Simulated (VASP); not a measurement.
Write the native input for VASP 6.6.1 that does the following.

```
Task                   : single point
Functional             : PBE
Potentials or basis    : VASP PAW PBE potentials, release 64 (Au)
Cutoff                 : 500 eV
k mesh                 : 8 × 8 × 5
Occupations            : gaussian, width 0.01 eV
Spin                   : no spin polarisation
Dipole correction      : no
Further INCAR settings : ALGO = Normal; EDIFF = 1e-06; NBANDS = 18
```

The structure of Au lies in POSCAR:

```
Au
1.0
    1.4113099650     -2.5559330250      0.0000000000
    1.4113099650      2.5559330250      0.0000000000
    0.0000000000      0.0000000000      4.8931696100
Au
2
Direct
    0.6653279700      0.3346720300      0.2500000000
    0.3346720300      0.6653279700      0.7500000000
```

One way to write it, as run:

INCAR

```
PREC = Accurate
ENCUT = 500
EDIFF = 1E-6
ISMEAR = 0
SIGMA = 0.01
LREAL = False
LASPH = True
NELM = 120
ALGO = Normal
ISIF = 2
LWAVE = False
LCHARG = True
GGA = PE
LELF = True
LVHAR = True
NBANDS = 18
GGA_COMPAT = False
```

KPOINTS

```
Automatic mesh
0
Gamma
  8 8 5
```

Potentials or basis: VASP PAW PBE potentials, release 64 (Au).

The run is started by

```sh
$ cat potpaw_PBE.64/Au/POTCAR > POTCAR
$ mpirun -np 1 vasp_std > vasp.out
```

It gave:

```yaml
Pressure: 3.1 GPa
Band_gap_on_the_k_mesh: zero (bands 11 and 12 overlap by 5.24 eV)
```

Caveat: the cell stands under pressure; spin-orbit coupling is left out, which moves the levels of the heavy elements.

It took 41 s on 1 thread of Intel Xeon 8259CL, on a shared host, peak memory 0.17 GiB.
